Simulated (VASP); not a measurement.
# Rh (Fm-3m) in VASP: single point with PBE

Aim: the single point of Rh with PBE.

Program: VASP 6.6.1. These are calculated values, not measurements. Logs are shortened: lines on timing, memory, paths and dates and some standing lists are left out, and cuts for length are marked.

### 1 The cell of the first run

It takes space group Fm-3m (No. 225, cubic). Conventional cell: a = 3.830 Å, b = 3.830 Å, c = 3.830 Å, α = 90.00°, β = 90.00°, γ = 90.00°. Rh (site symmetry m-3m) has 12 Rh at 2.71 Å within 3.6 Å.

### 2 Single point, PBE

The input, INCAR:

```
SYSTEM = Rh
PREC     = Accurate       ! precision mode
ENCUT    = 500            ! plane-wave cutoff, eV
EDIFF    = 1E-6           ! SCF threshold, eV
ISMEAR   = 0              ! smearing method
SIGMA    = 0.1            ! smearing width, eV
LREAL    = .FALSE.        ! projectors in reciprocal space
LASPH    = .TRUE.         ! aspherical terms in the spheres
NELM     = 120            ! most SCF steps
ALGO     = Normal         ! electronic algorithm
ISIF     = 2              ! what is computed and relaxed
LWAVE    = .FALSE.        ! write WAVECAR
LCHARG   = .FALSE.        ! write CHGCAR
GGA      = PE             ! functional
NBANDS   = 14             ! bands
GGA_COMPAT= .FALSE.
```

The input, KPOINTS:

```
regular mesh
0
G
  18 18 18
  0 0 0
```

The input, POSCAR:

```
Rh
1.0
    0.0000000000      1.9149883899      1.9149883899
    1.9149883899      0.0000000000      1.9149883899
    1.9149883899      1.9149883899      0.0000000000
Rh
1
Direct
    0.0000000000      0.0000000000      0.0000000000
```

Potentials or basis: VASP PAW PBE potentials, release 64 (Rh_pv).

Run with:

```
$ cat potpaw_PBE.64/Rh_pv/POTCAR > POTCAR
$ mpirun -np 1 vasp_std > vasp.out
```

OUTCAR:

```text
SYSTEM = Rh
   PREC = Accurate
   ENCUT = 500
   EDIFF = 1E-6
   ISMEAR = 0
   LREAL = .FALSE.
   LASPH = .TRUE.
   NELM = 120
   ISIF = 2
   GGA = PE

 ion  position               nearest neighbor table
   1  0.000  0.000  0.000-

  LATTYP: Found a face centered cubic cell.
 ALAT       =     3.8299767798

  Lattice vectors:

 A1 = (   0.0000000000,   1.9149883899,   1.9149883899)
 A2 = (   1.9149883899,   0.0000000000,   1.9149883899)
 A3 = (   1.9149883899,   1.9149883899,   0.0000000000)

Analysis of symmetry for initial positions (statically):
=====================================================================
 Subroutine PRICEL returns:
 Original cell was already a primitive cell.

 Routine SETGRP: Setting up the symmetry group for a
 face centered cubic supercell.

 Subroutine GETGRP returns: Found 48 space group operations
 (whereof 48 operations were pure point group operations)
 out of a pool of 48 trial point group operations.

The static configuration has the point symmetry O_h .

Analysis of symmetry for dynamics (positions and initial velocities):
=====================================================================
 Subroutine PRICEL returns:
 Original cell was already a primitive cell.

 Routine SETGRP: Setting up the symmetry group for a
 face centered cubic supercell.

 Subroutine GETGRP returns: Found 48 space group operations
 (whereof 48 operations were pure point group operations)
 out of a pool of 48 trial point group operations.

The dynamic configuration has the point symmetry O_h .

 Subroutine INISYM returns: Found 48 space group operations
 (whereof 48 operations are pure point group operations),
 and found     1 'primitive' translations

----------------------------------------------------------------------------------------

                                     Primitive cell

  volume of cell :      14.0452

  direct lattice vectors                    reciprocal lattice vectors
     0.000000000  1.914988390  1.914988390    -0.261098189  0.261098189  0.261098189
     1.914988390  0.000000000  1.914988390     0.261098189 -0.261098189  0.261098189
     1.914988390  1.914988390  0.000000000     0.261098189  0.261098189 -0.261098189

  length of vectors
     2.708202553  2.708202553  2.708202553     0.452235329  0.452235329  0.452235329

  position of ions in fractional coordinates (direct lattice)
     0.000000000  0.000000000  0.000000000

  ion indices of the primitive-cell ions
[... 81 lines left out ...]
   ISYM   =      2    0-nonsym 1-usesym 2-fastsym
   POTIM  = 0.5000    time-step for ionic-motion
   TEBEG  =    0.0;   TEEND  =   0.0 temperature during run
   PSTRESS=    0.0 pullay stress
   NELECT =      15.0000    total number of electrons
   NUPDOWN=      -1.0000    fix difference up-down
   EMIN   =  10.00;   EMAX   =-10.00  energy-range for DOS
   EFERMI =   0.00;   METHOD = LEGACY
   ISMEAR =     0;   SIGMA  =   0.10  broadening in eV -4-tet -1-fermi 0-gaus
   EFERMI_NEDOS =   21; number of points for ismear=-14 and -15
   IALGO  =     38    algorithm
   IMIX   =      4    mixing-type and parameters
     AMIX     =   0.40;   BMIX     =  1.00
     AMIX_MAG =   1.60;   BMIX_MAG =  1.00
  volume/ion in A,a.u.               =      14.05        94.78
  Fermi-wavevector in a.u.,A,eV,Ry     =   1.673385  3.162238 38.099253  2.800216
  Thomas-Fermi vector in A             =   2.758365
   LORBIT       =      0    0 simple, 1 ext, 2 COOP (PROOUT), +10 PAW based schemes
   GGA     = PE    functional components
   LHFCALC =     F    Hartree Fock is set to
   AEXX    =    0.0000 exact exchange contribution
   IVDW    =     0    specifies the selected vdW correction
   LEPSILON=     F    determine dielectric tensor
   LRPA    =     F    only Hartree local field effects (RPA)
 non-spin polarized calculation
 Gauss-broadening in eV      SIGMA  =   0.10
  energy-cutoff  :      500.00
  volume of cell :       14.05
 maximum number of plane-waves:       368
   NGX =  9   NGY =  9   NGZ =  9

 number of electron      15.0000003 magnetization

 Free energy of the ion-electron system (eV)
  ---------------------------------------------------
  ext. energy  EPLUGINS =         0.00000000
  ---------------------------------------------------
  free energy    TOTEN  =        -7.26166147 eV

  energy without entropy =       -7.25449734  energy(sigma->0) =       -7.25807941

 E-fermi :  11.5183     XC(G=0): -13.8952

 val. band max:       11.5180680926   @ k =   0.5000   0.3889   0.0556
 cond. band min:      11.5262001319   @ k =  -0.4444   0.3333   0.1667
 fundamental gap:      0.0081320393
 Fermi energy:        11.5182571095

 k-point     1 :       0.0000    0.0000    0.0000
  band No.  band energies     occupation
      1     -34.8325      2.00000
      2     -34.8325      2.00000
      3     -34.8325      2.00000
      4       3.7141      2.00000
      5       8.5356      2.00000
      6       8.5356      2.00000
      7       8.5356      2.00000
      8      10.5509      2.00000
      9      10.5509      2.00000
     10      27.5257      0.00000
     11      32.0987      0.00000
     12      32.8653      0.00000
     13      32.8653      0.00000
     14      32.8653      0.00000
[... 377 lines left out ...]
      1     -35.1603      2.00000
      2     -34.8996      2.00000
      3     -34.8701      2.00000
      4       5.5233      2.00000
      5       8.2023      2.00000
      6       8.9151      2.00000
      7       8.9662      2.00000
      8      10.3692      2.00000
      9      11.0263      2.00000
     10      26.8245      0.00000
     11      29.1358      0.00000
     12      32.0988      0.00000
     13      34.1707      0.00000
     14      36.0359      0.00000

 [... further k-points ...]

------------------------ aborting loop because EDIFF is reached ----------------------------------------

  FORCE on cell =-STRESS in cart. coord.  units (eV):
  Direction    XX          YY          ZZ          XY          YZ          ZX
  --------------------------------------------------------------------------------------
  -------------------------------------------------------------------------------------
  Total        0.0062809      0.0062809      0.0062809     -0.0000000     -0.0000000     -0.0000000
  in kB        0.7164805      0.7164805      0.7164805     -0.0000000     -0.0000000     -0.0000000
  external PRESSURE =       0.7164805 kB  Pullay stress =       0.0000000 kB

 VOLUME and BASIS-vectors are now :
 -----------------------------------------------------------------------------
  energy-cutoff  :      500.00
  volume of cell :       14.05
      direct lattice vectors                 reciprocal lattice vectors
     0.000000000  1.914988390  1.914988390    -0.261098189  0.261098189  0.261098189
     1.914988390  0.000000000  1.914988390     0.261098189 -0.261098189  0.261098189
     1.914988390  1.914988390  0.000000000     0.261098189  0.261098189 -0.261098189

 POSITION                                       TOTAL-FORCE (eV/Angst)
 -----------------------------------------------------------------------------------
      0.00000      0.00000      0.00000         0.000000      0.000000      0.000000
 -----------------------------------------------------------------------------------
    total drift:                                0.000000     -0.000000     -0.000000

  FREE ENERGIE OF THE ION-ELECTRON SYSTEM (eV)
  ---------------------------------------------------
  free  energy   TOTEN  =        -7.2616614739 eV

  energy  without entropy=       -7.2544973430  energy(sigma->0) =       -7.25807941
```

Wall time 47 s (1 thread of Intel Xeon (Emerald Rapids), shared host); peak memory 0.15 GiB.

Results:

| Item | Value |
| --- | --- |
| Free energy | -7.2617 eV |
| Pressure | 0.1 GPa |
| Band gap on the k mesh | zero (an odd number of electrons rules out a gap without spin polarisation) |

Levels at points of the mesh, in eV from the Fermi level:
```csv
k point,band 3,band 4,band 5,band 6,band 7,band 8,band 9,band 10,band 11,band 12
"(0.00, 0.00, 0.00)",-46.35,-7.80,-2.98,-2.98,-2.98,-0.97,-0.97,16.01,20.58,21.35
"(0.50, 0.00, 0.00)",-46.45,-5.95,-3.06,-3.06,0.54,0.54,0.75,8.42,15.50,20.58
"(0.50, 0.50, 0.00)",-46.60,-6.12,-5.76,0.51,0.94,0.94,3.24,12.00,13.20,13.20
```
